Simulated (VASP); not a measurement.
# ScAl3P2 (P-4m2) in VASP: single point with PBE

Aim: the single point of ScAl3P2 with PBE.

All numbers are computed with VASP 6.6.1; they aren't measurements. Logs are shortened: lines on timing, memory, paths and dates and some standing lists are left out, and cuts for length are marked.

## Step 1: The cell of the first run

Symmetry: P-4m2, No. 115, tetragonal system. The conventional cell has a = 3.866 Å, b = 3.866 Å, c = 6.656 Å, α = 90.00°, β = 90.00°, γ = 90.00°. Sc (site symmetry -4m2) has 8 Al at 2.73 to 2.94 Å and 4 P at 2.81 Å within 3.6 Å. Within 3.6 Å of Al (site symmetry -4m2) lie 4 Sc at 2.73 Å and 4 P at 2.81 Å and 4 Al at 2.94 Å. Within 3.2 Å of Al (site symmetry 2mm) lie 5 P at 2.41 to 2.74 Å and 2 Sc at 2.94 Å and 2 Al at 2.94 Å. Within 3.2 Å of P (site symmetry 2mm) lie 7 Al at 2.41 to 2.81 Å and 2 Sc at 2.81 Å.

The cell was generated, and may not be a known phase.

## Step 2: Single point, PBE, collinear spin

Input file INCAR:

```
SYSTEM = ScAl3P2
  PREC = Accurate
  ENCUT = 500
  EDIFF = 1E-6
  ISMEAR = 0
  SIGMA = 0.1
  LREAL = .False.
  LASPH = .True.
  NELM = 200
  ALGO = Normal
  ISIF = 2
  LWAVE = .False.
  LCHARG = .True.
  ISPIN = 2
  MAGMOM = 1 0 0 0 0 0
  LORBIT = 11
  LMAXMIX = 4
  GGA = PE
  LELF = .True.
  LVHAR = .True.
  NBANDS = 28
  GGA_COMPAT = .False.
```

Input file KPOINTS:

```
Automatic mesh
0
Gamma
  4 4 4
  0 0 0
```

Input file POSCAR:

```
ScAl3P2
1.0
    3.8655824399      0.0000000000      0.0000000000
    0.0000000000      3.8655824399      0.0000000000
    0.0000000000      0.0000000000      6.6563010339
Sc Al P
1 3 2
Direct
    0.5000000000      0.5000000000      0.0000000000
    0.0000000000      0.0000000000      0.0000000000
    0.5000000000      0.0000000000      0.6679343032
    0.0000000000      0.5000000000      0.3320656968
    0.5000000000      0.0000000000      0.3060714643
    0.0000000000      0.5000000000      0.6939285357
```

Potentials or basis: VASP PAW PBE potentials, release 64 (Sc_sv, Al, P).

Started as:

```
$ cat potpaw_PBE.64/Sc_sv/POTCAR potpaw_PBE.64/Al/POTCAR potpaw_PBE.64/P/POTCAR > POTCAR
$ mpirun -np 1 vasp_std > vasp.out
```

OUTCAR:

```text
SYSTEM = ScAl3P2
   PREC = Accurate
   ENCUT = 500
   EDIFF = 1E-6
   ISMEAR = 0
   LREAL = .False.
   LASPH = .True.
   NELM = 200
   ISIF = 2
   ISPIN = 2
   LORBIT = 11
   GGA = PE

 ion  position               nearest neighbor table
   1  0.500  0.500  0.000-   2 2.73   2 2.73   2 2.73   2 2.73   5 2.81   6 2.81   6 2.81   5 2.81
                             3 2.94   4 2.94   3 2.94   4 2.94
   2  0.000  0.000  0.000-   1 2.73   1 2.73   1 2.73   1 2.73   6 2.81   6 2.81   5 2.81   5 2.81
                             3 2.94   3 2.94   4 2.94   4 2.94
   3  0.500  0.000  0.668-   5 2.41   6 2.74   6 2.74   6 2.74   6 2.74   1 2.94   2 2.94   2 2.94
                             1 2.94
   4  0.000  0.500  0.332-   6 2.41   5 2.74   5 2.74   5 2.74   5 2.74   1 2.94   1 2.94   2 2.94
                             2 2.94
   5  0.500  0.000  0.306-   3 2.41   4 2.74   4 2.74   4 2.74   4 2.74   1 2.81   2 2.81   2 2.81
                             1 2.81
   6  0.000  0.500  0.694-   4 2.41   3 2.74   3 2.74   3 2.74   3 2.74   1 2.81   1 2.81   2 2.81
                             2 2.81

  LATTYP: Found a simple tetragonal cell.
 ALAT       =     3.8655824399
 C/A-ratio  =     1.7219400019

  Lattice vectors:

 A1 = (   3.8655824399,   0.0000000000,   0.0000000000)
 A2 = (   0.0000000000,   3.8655824399,   0.0000000000)
 A3 = (   0.0000000000,   0.0000000000,   6.6563010339)

Analysis of symmetry for initial positions (statically):
=====================================================================
 Subroutine PRICEL returns:
 Original cell was already a primitive cell.

 Routine SETGRP: Setting up the symmetry group for a
 simple tetragonal supercell.

 Subroutine GETGRP returns: Found  8 space group operations
 (whereof  8 operations were pure point group operations)
 out of a pool of 16 trial point group operations.

The static configuration has the point symmetry D_2d.

Analysis of symmetry for dynamics (positions and initial velocities):
=====================================================================
 Subroutine PRICEL returns:
 Original cell was already a primitive cell.

 Routine SETGRP: Setting up the symmetry group for a
 simple tetragonal supercell.

 Subroutine GETGRP returns: Found  8 space group operations
 (whereof  8 operations were pure point group operations)
 out of a pool of 16 trial point group operations.

The dynamic configuration has the point symmetry D_2d.

Analysis of structural, dynamic, and magnetic symmetry:
=====================================================================
 Subroutine PRICEL returns:
 Original cell was already a primitive cell.

 Routine SETGRP: Setting up the symmetry group for a
 simple tetragonal supercell.

 Subroutine GETGRP returns: Found  8 space group operations
 (whereof  8 operations were pure point group operations)
 out of a pool of 16 trial point group operations.

The overall configuration has the point symmetry D_2d.

 Subroutine INISYM returns: Found  8 space group operations
 (whereof  8 operations are pure point group operations),
 and found     1 'primitive' translations

----------------------------------------------------------------------------------------

                                     Primitive cell

  volume of cell :      99.4633

  direct lattice vectors                    reciprocal lattice vectors
     3.865582440  0.000000000  0.000000000     0.258693228  0.000000000  0.000000000
     0.000000000  3.865582440  0.000000000     0.000000000  0.258693228  0.000000000
     0.000000000  0.000000000  6.656301034     0.000000000  0.000000000  0.150233590

  length of vectors
     3.865582440  3.865582440  6.656301034     0.258693228  0.258693228  0.150233590

  position of ions in fractional coordinates (direct lattice)
     0.500000000  0.500000000  0.000000000
     0.000000000  0.000000000  0.000000000
     0.500000000  0.000000000  0.667934303
     0.000000000  0.500000000  0.332065697
     0.500000000  0.000000000  0.306071464
     0.000000000  0.500000000  0.693928536

  ion indices of the primitive-cell ions
   primitive index   ion index
                 1           1
                 2           2
                 3           3
                 4           4
                 5           5
                 6           6

----------------------------------------------------------------------------------------

 KPOINTS: Automatic mesh

Automatic generation of k-mesh.
 Grid dimensions read from file:
 generate k-points for:    4    4    4

 Generating k-lattice:

  Cartesian coordinates                     Fractional coordinates (reciprocal lattice)
     0.064673307  0.000000000  0.000000000     0.250000000  0.000000000  0.000000000
     0.000000000  0.064673307  0.000000000     0.000000000  0.250000000  0.000000000
     0.000000000  0.000000000  0.037558397     0.000000000  0.000000000  0.250000000

  Length of vectors
     0.064673307  0.064673307  0.037558397

  Shift w.r.t. Gamma in fractional coordinates (k-lattice)
     0.000000000  0.000000000  0.000000000

 Subroutine IBZKPT returns following result:
 ===========================================

 Found     18 irreducible k-points:

 Following reciprocal coordinates:
            Coordinates               Weight
  0.000000  0.000000  0.000000      1.000000
  0.250000  0.000000  0.000000      4.000000
  0.500000  0.000000  0.000000      2.000000
  0.250000  0.250000  0.000000      4.000000
  0.500000  0.250000  0.000000      4.000000
  0.500000  0.500000  0.000000      1.000000
[... 10 lines left out ...]
  0.500000  0.250000  0.500000      4.000000
  0.500000  0.500000  0.500000      1.000000
   k-points           NKPTS =     18   k-points in BZ     NKDIM =     18   number of bands    NBANDS=     28
   number of dos      NEDOS =    301   number of ions     NIONS =      6
   total plane-waves  NPLWV =  39200
   dimension x,y,z NGX =    28 NGY =   28 NGZ =   50
   dimension x,y,z NGXF=    56 NGYF=   56 NGZF=  100
   ions per type =               1   3   2
   NGX,Y,Z   is equivalent  to a cutoff of  12.04, 12.04, 12.49 a.u.
   NGXF,Y,Z  is equivalent  to a cutoff of  24.08, 24.08, 24.98 a.u.
 SYSTEM =  ScAl3P2
   PREC   = accura    normal or accurate (medium, high low for compatibility)
   ISTART =      0    job   : 0-new  1-cont  2-samecut
   ICHARG =      2    charge: 1-file 2-atom 10-const
   ISPIN  =      2    spin polarized calculation?
   LNONCOLLINEAR =      F non collinear calculations
   LSORBIT =      F    spin-orbit coupling
   LASPH  =      T    aspherical Exc in radial PAW
   ENCUT  =  500.0 eV  36.75 Ry    6.06 a.u.   7.05  7.05 12.14*2*pi/ulx,y,z
   NELM   =    200;   NELMIN=  2; NELMDL= -5     # of ELM steps
   EDIFF  = 0.1E-05   stopping-criterion for ELM
   LREAL  =      F    real-space projection
   EDIFFG = 0.1E-04   stopping-criterion for IOM
   NSW    =      0    number of steps for IOM
   IBRION =     -1    ionic relax: 0-MD 1-quasi-New 2-CG
   NFREE  =      0    steps in history (QN), initial steepest desc. (CG)
   ISIF   =      2    stress and relaxation
   ISYM   =      2    0-nonsym 1-usesym 2-fastsym
   POTIM  = 0.5000    time-step for ionic-motion
   TEBEG  =    0.0;   TEEND  =   0.0 temperature during run
   PSTRESS=    0.0 pullay stress
   NELECT =      30.0000    total number of electrons
   NUPDOWN=      -1.0000    fix difference up-down
   EMIN   =  10.00;   EMAX   =-10.00  energy-range for DOS
   EFERMI =   0.00;   METHOD = LEGACY
   ISMEAR =     0;   SIGMA  =   0.10  broadening in eV -4-tet -1-fermi 0-gaus
   EFERMI_NEDOS =   21; number of points for ismear=-14 and -15
   IALGO  =     38    algorithm
   IMIX   =      4    mixing-type and parameters
     AMIX     =   0.40;   BMIX     =  1.00
     AMIX_MAG =   1.60;   BMIX_MAG =  1.00
  volume/ion in A,a.u.               =      16.58       111.87
  Fermi-wavevector in a.u.,A,eV,Ry     =   1.097895  2.074721 16.400114  1.205374
  Thomas-Fermi vector in A             =   2.234263
   LORBIT       =     11    0 simple, 1 ext, 2 COOP (PROOUT), +10 PAW based schemes
   GGA     = PE    functional components
   LHFCALC =     F    Hartree Fock is set to
   AEXX    =    0.0000 exact exchange contribution
   IVDW    =     0    specifies the selected vdW correction
   LEPSILON=     F    determine dielectric tensor
   LRPA    =     F    only Hartree local field effects (RPA)
 spin polarized calculation
 Gauss-broadening in eV      SIGMA  =   0.10
  energy-cutoff  :      500.00
  volume of cell :       99.46
 maximum number of plane-waves:      2540
   NGX = 15   NGY = 15   NGZ = 25

 number of electron      30.0000001 magnetization       0.0000076

 Free energy of the ion-electron system (eV)
  ---------------------------------------------------
  ext. energy  EPLUGINS =         0.00000000
  ---------------------------------------------------
  free energy    TOTEN  =       -30.78026506 eV

  energy without entropy =      -30.76553622  energy(sigma->0) =      -30.77290064

 E-fermi :   8.1657     XC(G=0): -10.5579

 val. band max:        8.0720857520   @ k =   0.2500   0.0000   0.0000
 cond. band min:       8.1839761028   @ k =   0.2500   0.0000   0.2500
 fundamental gap:      0.1118903508
 Fermi energy:         8.1657395961

 spin component 1

 k-point     1 :       0.0000    0.0000    0.0000
  band No.  band energies     occupation
      1     -41.2016      1.00000
      2     -19.9903      1.00000
      3     -19.8855      1.00000
      4     -19.8855      1.00000
      5      -5.1620      1.00000
      6      -3.2659      1.00000
[... 19 lines left out ...]
     26      14.0615      0.00000
     27      14.0615      0.00000

 k-point     2 :       0.2500    0.0000    0.0000
  band No.  band energies     occupation
      1     -41.2001      1.00000
      2     -19.9864      1.00000
      3     -19.9159      1.00000
      4     -19.8832      1.00000
      5      -4.6656      1.00000
      6      -3.0816      1.00000
[... 469 lines left out ...]
     26      13.8973      0.00000
     27      14.3039      0.00000

 k-point    18 :       0.5000    0.5000    0.5000
  band No.  band energies     occupation
      1     -41.1960      1.00000
      2     -19.9750      1.00000
      3     -19.9367      1.00000
      4     -19.9367      1.00000
      5      -2.7040      1.00000
      6      -2.7040      1.00000
[... 19 lines left out ...]
     26      16.0786      0.00000
     27      16.4250      0.00000
 Fermi energy:         8.1657395961

 spin component 2

 k-point     1 :       0.0000    0.0000    0.0000
  band No.  band energies     occupation
      1     -41.2015      1.00000
      2     -19.9902      1.00000
      3     -19.8854      1.00000
      4     -19.8854      1.00000
      5      -5.1621      1.00000
      6      -3.2659      1.00000
[... 19 lines left out ...]
     26      14.0615      0.00000
     27      14.0615      0.00000

 k-point     2 :       0.2500    0.0000    0.0000
  band No.  band energies     occupation
      1     -41.2001      1.00000
      2     -19.9863      1.00000
      3     -19.9158      1.00000
      4     -19.8831      1.00000
      5      -4.6657      1.00000
      6      -3.0816      1.00000
[... 469 lines left out ...]
     26      13.8973      0.00000
     27      14.3039      0.00000

 k-point    18 :       0.5000    0.5000    0.5000
  band No.  band energies     occupation
      1     -41.1959      1.00000
      2     -19.9749      1.00000
      3     -19.9366      1.00000
      4     -19.9366      1.00000
      5      -2.7040      1.00000
      6      -2.7040      1.00000
[... 19 lines left out ...]
     26      16.0786      0.00000
     27      16.4250      0.00000
 [bands above 27 left out]

------------------------ aborting loop because EDIFF is reached ----------------------------------------

  FORCE on cell =-STRESS in cart. coord.  units (eV):
  Direction    XX          YY          ZZ          XY          YZ          ZX
  --------------------------------------------------------------------------------------
  -------------------------------------------------------------------------------------
  Total        0.0229592      0.0229592     -0.0013627      0.0000000      0.0000000      0.0000000
  in kB        0.3698317      0.3698317     -0.0219502      0.0000000      0.0000000      0.0000000
  external PRESSURE =       0.2392377 kB  Pullay stress =       0.0000000 kB

 VOLUME and BASIS-vectors are now :
 -----------------------------------------------------------------------------
  energy-cutoff  :      500.00
  volume of cell :       99.46
      direct lattice vectors                 reciprocal lattice vectors
     3.865582440  0.000000000  0.000000000     0.258693228  0.000000000  0.000000000
     0.000000000  3.865582440  0.000000000     0.000000000  0.258693228  0.000000000
     0.000000000  0.000000000  6.656301034     0.000000000  0.000000000  0.150233590

 POSITION                                       TOTAL-FORCE (eV/Angst)
 -----------------------------------------------------------------------------------
      1.93279      1.93279      0.00000         0.000000      0.000000      0.000000
      0.00000      0.00000      0.00000         0.000000     -0.000000      0.000000
      1.93279      0.00000      4.44597         0.000000     -0.000000     -0.012368
      0.00000      1.93279      2.21033         0.000000     -0.000000      0.012368
      1.93279      0.00000      2.03730         0.000000     -0.000000      0.011708
      0.00000      1.93279      4.61900         0.000000     -0.000000     -0.011708
 -----------------------------------------------------------------------------------
    total drift:                                0.000000      0.000000      0.000000

  FREE ENERGIE OF THE ION-ELECTRON SYSTEM (eV)
  ---------------------------------------------------
  free  energy   TOTEN  =       -30.7802650641 eV

  energy  without entropy=      -30.7655362157  energy(sigma->0) =      -30.77290064

 total charge

# of ion       s       p       d       tot
------------------------------------------
    1        2.180   6.147   1.340   9.667
    2        0.491   0.322   0.000   0.813
    3        0.422   0.313   0.000   0.735
    4        0.422   0.313   0.000   0.735
    5        1.034   1.449   0.000   2.483
    6        1.034   1.449   0.000   2.483
--------------------------------------------------
tot          5.584   9.993   1.340  16.917

 magnetization (x)

# of ion       s       p       d       tot
------------------------------------------
    1       -0.000  -0.000   0.000   0.000
    2        0.000   0.000   0.000   0.000
    3       -0.000   0.000   0.000  -0.000
    4       -0.000   0.000   0.000  -0.000
    5       -0.000  -0.000   0.000  -0.000
    6       -0.000  -0.000   0.000  -0.000
--------------------------------------------------
tot         -0.000  -0.000   0.000  -0.000
```

Wall time 90 s (1 thread of Intel Xeon (Emerald Rapids), shared host); peak memory 0.26 GiB.

Results:

```
Free energy                                           : -30.7803 eV
Pressure                                              : 0.0 GPa
Largest force                                         : 0.012 eV/Å
Band gap on the k mesh                                : zero (filled and empty bands overlap)
Net moment                                            : 0.00 μB per cell
Valence electrons inside the program's atomic spheres : Sc 9.67; Al 0.81, 0.73 (each value once); P 2.48
```

Forces on the atoms (eV/Å):
```
Sc   0.000  0.000  0.000
Al   0.000  0.000  0.000
Al   0.000  0.000 -0.012
Al   0.000  0.000  0.012
P    0.000  0.000  0.012
P    0.000  0.000 -0.012
```

Caveat: the k points lie up to 0.41 Å⁻¹ apart.

The gap in the log of VASP goes by the Fermi energy; the results here count the filled bands.